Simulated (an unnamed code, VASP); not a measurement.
## One calculation of Bi, two programs

File INCAR:

```
SYSTEM = Bi
PREC     = Accurate       ! precision mode
ENCUT    = 520            ! plane-wave cutoff, eV
EDIFF    = 1E-6           ! SCF threshold, eV
ISMEAR   = 0              ! smearing method
SIGMA    = 0.1            ! smearing width, eV
LREAL    = .False.        ! projectors in reciprocal space
LASPH    = .True.         ! aspherical terms in the spheres
NELM     = 80             ! most SCF steps
ALGO     = Fast           ! electronic algorithm
ISIF     = 2              ! what is computed and relaxed
LWAVE    = .False.        ! write WAVECAR
LCHARG   = .False.        ! write CHGCAR
GGA      = PS             ! functional
NBANDS   = 14             ! bands
```

Contents of KPOINTS:

```
Automatic mesh
0
Gamma
  16 16 16
  0 0 0
```

File POSCAR:

```
Bi
1.0
   -4.1241376638      4.1241376638      1.4072171955
    4.1241376638     -4.1241376638      1.4072171955
    4.1241376638      4.1241376638     -1.4072171955
Bi
1
Direct
    0.0000000000      0.0000000000      0.0000000000
```

Input for the unnamed code:

```yaml
crystal:
  lattice:
    - [-4.1241376638, 4.1241376638, 1.4072171955]
    - [4.1241376638, -4.1241376638, 1.4072171955]
    - [4.1241376638, 4.1241376638, -1.4072171955]
  atoms:
    - { symbol: Bi, position: [0.0, 0.0, 0.0] }
basis:
  ecutwfc: 420
kpoints:
  mp_grid: { grid: [16, 16, 16] }
hamiltonian:
  xc: pbesol
scf:
  occupations: { method: gaussian, width: 0.1 }
output:
  forces: true
  stress: true
  eigenvalues: true
  populations: true
```

Alike in both runs: task single point; functional PBEsol; k mesh 16 × 16 × 16; occupations gaussian, width 0.1 eV; no spin polarisation.

```csv
,VASP,unnamed code
version,VASP 6.6.1,unnamed code
potentials or method,"VASP PAW PBE potentials, release 64 (Bi_d)","scalar-relativistic, plane waves, PAW"
plane-wave cutoff (eV),520,420
valence electrons in the cell,15,15
```

```tsv
	VASP	unnamed code	unnamed code less VASP
gap on the k mesh at the Fermi level (eV)	none	none	-
pressure (GPa)	0.3	0.3	+0.04
traceless stress, the component that is largest in VASP (GPa)	0.75	0.79	+0.033
```

VASP's potentials were made for PBE, not for PBEsol. A gap of «none» marks a metal or a gap that the smearing closes. The functional is the same, so the differences come from potentials, cutoffs and numerics.

Spin-orbit coupling is off throughout.
